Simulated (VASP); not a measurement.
# Rh (Fm-3m) in VASP: further runs, part 2 of 2

VASP 6.6.1. Earlier steps stand in the parts before.

## (3) Single point, PBEsol

File INCAR:

```
PREC = Accurate
ENCUT = 500
EDIFF = 1E-6
ISMEAR = 0
SIGMA = 0.1
LREAL = False
LASPH = True
NELM = 120
ALGO = Normal
ISIF = 2
LWAVE = False
LCHARG = False
GGA = PS
NBANDS = 14
GGA_COMPAT = False
```

File KPOINTS:

```
Automatic mesh
0
Gamma
  8 8 8
```

File POSCAR:

```
Rh
1.0
    0.0000000000      1.8900000000      1.8900000000
    1.8900000000      0.0000000000      1.8900000000
    1.8900000000      1.8900000000      0.0000000000
Rh
1
Direct
    0.0000000000      0.0000000000      0.0000000000
```

Potentials or basis: VASP PAW PBE potentials, release 64 (Rh_pv).

Command:

```sh
cat potpaw_PBE.64/Rh_pv/POTCAR > POTCAR
mpirun -np 1 vasp_std > vasp.out
```

OUTCAR:

```text
PREC = Accurate
   ENCUT = 500
   EDIFF = 1E-6
   ISMEAR = 0
   LREAL = False
   LASPH = True
   NELM = 120
   ISIF = 2
   GGA = PS

 ion  position               nearest neighbor table
   1  0.000  0.000  0.000-

  LATTYP: Found a face centered cubic cell.
 ALAT       =     3.7800000000

  Lattice vectors:

 A1 = (   0.0000000000,   1.8900000000,   1.8900000000)
 A2 = (   1.8900000000,   0.0000000000,   1.8900000000)
 A3 = (   1.8900000000,   1.8900000000,   0.0000000000)

Analysis of symmetry for initial positions (statically):
=====================================================================
 Subroutine PRICEL returns:
 Original cell was already a primitive cell.

 Routine SETGRP: Setting up the symmetry group for a
 face centered cubic supercell.

 Subroutine GETGRP returns: Found 48 space group operations
 (whereof 48 operations were pure point group operations)
 out of a pool of 48 trial point group operations.

The static configuration has the point symmetry O_h .

Analysis of symmetry for dynamics (positions and initial velocities):
=====================================================================
 Subroutine PRICEL returns:
 Original cell was already a primitive cell.

 Routine SETGRP: Setting up the symmetry group for a
 face centered cubic supercell.

 Subroutine GETGRP returns: Found 48 space group operations
 (whereof 48 operations were pure point group operations)
 out of a pool of 48 trial point group operations.

The dynamic configuration has the point symmetry O_h .

 Subroutine INISYM returns: Found 48 space group operations
 (whereof 48 operations are pure point group operations),
 and found     1 'primitive' translations

----------------------------------------------------------------------------------------

                                     Primitive cell

  volume of cell :      13.5025

  direct lattice vectors                    reciprocal lattice vectors
     0.000000000  1.890000000  1.890000000    -0.264550265  0.264550265  0.264550265
     1.890000000  0.000000000  1.890000000     0.264550265 -0.264550265  0.264550265
     1.890000000  1.890000000  0.000000000     0.264550265  0.264550265 -0.264550265

  length of vectors
     2.672863633  2.672863633  2.672863633     0.458214499  0.458214499  0.458214499

  position of ions in fractional coordinates (direct lattice)
     0.000000000  0.000000000  0.000000000

  ion indices of the primitive-cell ions
   primitive index   ion index
                 1           1

----------------------------------------------------------------------------------------

 KPOINTS: Automatic mesh

Automatic generation of k-mesh.
 Grid dimensions read from file:
 generate k-points for:    8    8    8

 Generating k-lattice:

  Cartesian coordinates                     Fractional coordinates (reciprocal lattice)
    -0.033068783  0.033068783  0.033068783     0.125000000  0.000000000  0.000000000
     0.033068783 -0.033068783  0.033068783     0.000000000  0.125000000  0.000000000
     0.033068783  0.033068783 -0.033068783     0.000000000  0.000000000  0.125000000

  Length of vectors
     0.057276812  0.057276812  0.057276812

  Shift w.r.t. Gamma in fractional coordinates (k-lattice)
     0.000000000  0.000000000  0.000000000

 Subroutine IBZKPT returns following result:
 ===========================================

 Found     29 irreducible k-points:

 Following reciprocal coordinates:
            Coordinates               Weight
  0.000000  0.000000  0.000000      1.000000
  0.125000  0.000000  0.000000      8.000000
  0.250000  0.000000  0.000000      8.000000
  0.375000  0.000000  0.000000      8.000000
  0.500000  0.000000  0.000000      4.000000
  0.125000  0.125000  0.000000      6.000000
[... 16 lines left out ...]
  0.500000  0.250000  0.125000     48.000000
 -0.375000  0.250000  0.125000     24.000000
 [... further k-points ...]
   k-points           NKPTS =     29   k-points in BZ     NKDIM =     29   number of bands    NBANDS=     14
   number of dos      NEDOS =    301   number of ions     NIONS =      1
   total plane-waves  NPLWV =   8000
   dimension x,y,z NGX =    20 NGY =   20 NGZ =   20
   dimension x,y,z NGXF=    40 NGYF=   40 NGZF=   40
   ions per type =               1
   NGX,Y,Z   is equivalent  to a cutoff of  12.44, 12.44, 12.44 a.u.
   NGXF,Y,Z  is equivalent  to a cutoff of  24.88, 24.88, 24.88 a.u.
 SYSTEM =  unknown system
   PREC   = accura    normal or accurate (medium, high low for compatibility)
   ISTART =      0    job   : 0-new  1-cont  2-samecut
   ICHARG =      2    charge: 1-file 2-atom 10-const
   ISPIN  =      1    spin polarized calculation?
   LNONCOLLINEAR =      F non collinear calculations
   LSORBIT =      F    spin-orbit coupling
   LASPH  =      T    aspherical Exc in radial PAW
   ENCUT  =  500.0 eV  36.75 Ry    6.06 a.u.   4.87  4.87  4.87*2*pi/ulx,y,z
   NELM   =    120;   NELMIN=  2; NELMDL= -5     # of ELM steps
   EDIFF  = 0.1E-05   stopping-criterion for ELM
   LREAL  =      F    real-space projection
   EDIFFG = 0.1E-04   stopping-criterion for IOM
   NSW    =      0    number of steps for IOM
   IBRION =     -1    ionic relax: 0-MD 1-quasi-New 2-CG
   NFREE  =      0    steps in history (QN), initial steepest desc. (CG)
   ISIF   =      2    stress and relaxation
   ISYM   =      2    0-nonsym 1-usesym 2-fastsym
   POTIM  = 0.5000    time-step for ionic-motion
   TEBEG  =    0.0;   TEEND  =   0.0 temperature during run
   PSTRESS=    0.0 pullay stress
   NELECT =      15.0000    total number of electrons
   NUPDOWN=      -1.0000    fix difference up-down
   EMIN   =  10.00;   EMAX   =-10.00  energy-range for DOS
   EFERMI =   0.00;   METHOD = LEGACY
   ISMEAR =     0;   SIGMA  =   0.10  broadening in eV -4-tet -1-fermi 0-gaus
   EFERMI_NEDOS =   21; number of points for ismear=-14 and -15
   IALGO  =     38    algorithm
   IMIX   =      4    mixing-type and parameters
     AMIX     =   0.40;   BMIX     =  1.00
     AMIX_MAG =   1.60;   BMIX_MAG =  1.00
  volume/ion in A,a.u.               =      13.50        91.12
  Fermi-wavevector in a.u.,A,eV,Ry     =   1.695509  3.204048 39.113361  2.874751
  Thomas-Fermi vector in A             =   2.776540
   LORBIT       =      0    0 simple, 1 ext, 2 COOP (PROOUT), +10 PAW based schemes
   GGA     = PS    functional components
   LHFCALC =     F    Hartree Fock is set to
   AEXX    =    0.0000 exact exchange contribution
   IVDW    =     0    specifies the selected vdW correction
   LEPSILON=     F    determine dielectric tensor
   LRPA    =     F    only Hartree local field effects (RPA)
 non-spin polarized calculation
 Gauss-broadening in eV      SIGMA  =   0.10
  energy-cutoff  :      500.00
  volume of cell :       13.50
 maximum number of plane-waves:       360
   NGX =  9   NGY =  9   NGZ =  9

 number of electron      15.0000006 magnetization

 Free energy of the ion-electron system (eV)
  ---------------------------------------------------
  ext. energy  EPLUGINS =         0.00000000
  ---------------------------------------------------
  free energy    TOTEN  =        -8.10591691 eV

  energy without entropy =       -8.09635216  energy(sigma->0) =       -8.10113453

 E-fermi :  12.1290     XC(G=0): -14.3301

 val. band max:       12.1017269052   @ k =  -0.3750   0.2500   0.0000
 cond. band min:      12.2019258938   @ k =   0.3750   0.0000   0.0000
 fundamental gap:      0.1001989886
 Fermi energy:        12.1289598583

 k-point     1 :       0.0000    0.0000    0.0000
  band No.  band energies     occupation
      1     -34.2383      2.00000
      2     -34.2383      2.00000
      3     -34.2383      2.00000
      4       3.9006      2.00000
      5       8.9244      2.00000
      6       8.9244      2.00000
      7       8.9244      2.00000
      8      11.1113      2.00000
      9      11.1113      2.00000
     10      27.9978      0.00000
     11      32.4791      0.00000
     12      33.5655      0.00000
     13      33.5655      0.00000
     14      33.5655      0.00000
[... 375 lines left out ...]
 k-point    24 :      -0.3750    0.2500    0.1250
  band No.  band energies     occupation
      1     -34.9171      2.00000
      2     -34.5528      2.00000
      3     -34.4126      2.00000
      4       6.9343      2.00000
      5       7.8239      2.00000
      6       9.3441      2.00000
      7      10.0430      2.00000
      8      12.5099      0.00000
      9      17.5656      0.00000
     10      20.6452      0.00000
     11      28.2517      0.00000
     12      29.0605      0.00000
     13      32.4857      0.00000
     14      33.3555      0.00000

 [... further k-points ...]

------------------------ aborting loop because EDIFF is reached ----------------------------------------

  FORCE on cell =-STRESS in cart. coord.  units (eV):
  Direction    XX          YY          ZZ          XY          YZ          ZX
  --------------------------------------------------------------------------------------
  -------------------------------------------------------------------------------------
  Total        0.0742018      0.0742018      0.0742018     -0.0000000     -0.0000000      0.0000000
  in kB        8.8045960      8.8045960      8.8045960     -0.0000000     -0.0000000      0.0000000
  external PRESSURE =       8.8045960 kB  Pullay stress =       0.0000000 kB

 VOLUME and BASIS-vectors are now :
 -----------------------------------------------------------------------------
  energy-cutoff  :      500.00
  volume of cell :       13.50
      direct lattice vectors                 reciprocal lattice vectors
     0.000000000  1.890000000  1.890000000    -0.264550265  0.264550265  0.264550265
     1.890000000  0.000000000  1.890000000     0.264550265 -0.264550265  0.264550265
     1.890000000  1.890000000  0.000000000     0.264550265  0.264550265 -0.264550265

 POSITION                                       TOTAL-FORCE (eV/Angst)
 -----------------------------------------------------------------------------------
      0.00000      0.00000      0.00000         0.000000     -0.000000      0.000000
 -----------------------------------------------------------------------------------
    total drift:                                0.000000      0.000000      0.000000

  FREE ENERGIE OF THE ION-ELECTRON SYSTEM (eV)
  ---------------------------------------------------
  free  energy   TOTEN  =        -8.1059169106 eV

  energy  without entropy=       -8.0963521573  energy(sigma->0) =       -8.10113453
```

OSZICAR:

```text
N       E                     dE             d eps       ncg     rms          rms(c)
DAV:   1     0.113579701743E+03    0.11358E+03   -0.85696E+03   812   0.112E+03
DAV:   2    -0.729903387874E+01   -0.12088E+03   -0.11537E+03   896   0.335E+02
DAV:   3    -0.871594069321E+01   -0.14169E+01   -0.14138E+01   926   0.397E+01
DAV:   4    -0.872094050062E+01   -0.49998E-02   -0.49988E-02   974   0.241E+00
DAV:   5    -0.872098194112E+01   -0.41441E-04   -0.41438E-04   932   0.194E-01    0.116E+01
DAV:   6    -0.812936230962E+01    0.59162E+00   -0.10648E+00   860   0.138E+01    0.375E+00
DAV:   7    -0.811068080399E+01    0.18682E-01   -0.15840E-02   908   0.153E+00    0.178E+00
DAV:   8    -0.810601259593E+01    0.46682E-02   -0.27097E-03   872   0.714E-01    0.183E-01
DAV:   9    -0.810591321704E+01    0.99379E-04   -0.50282E-05   884   0.950E-02    0.219E-02
DAV:  10    -0.810591673072E+01   -0.35137E-05   -0.19056E-06   876   0.165E-02    0.125E-03
DAV:  11    -0.810591691060E+01   -0.17988E-06   -0.67499E-08   418   0.341E-03
   1 F= -.81059169E+01 E0= -.81011345E+01  d E =-.956475E-02
```

Wall time 4.7 s (1 thread of Intel Xeon (Emerald Rapids), shared host); peak memory 0.12 GiB.

What came out:

* Free energy: -8.1059 eV
* Pressure: 0.9 GPa
* Band gap on the k mesh: zero (an odd number of electrons rules out a gap without spin polarisation)

Levels at points of the mesh, in eV from the Fermi level:
```csv
k point,band 3,band 4,band 5,band 6,band 7,band 8,band 9,band 10,band 11,band 12
"(0.00, 0.00, 0.00)",-46.37,-8.23,-3.20,-3.20,-3.20,-1.02,-1.02,15.87,20.35,21.44
"(0.50, 0.00, 0.00)",-46.48,-6.35,-3.28,-3.28,0.59,0.59,0.59,8.75,15.39,20.35
"(0.50, 0.50, 0.00)",-46.65,-6.54,-6.17,0.57,1.01,1.01,3.16,12.44,13.30,13.30
```

Caveat: the PAW data sets were made with another functional, which shifts forces and pressure a little.

The gap in the log of VASP goes by the Fermi energy; the results here count the filled bands.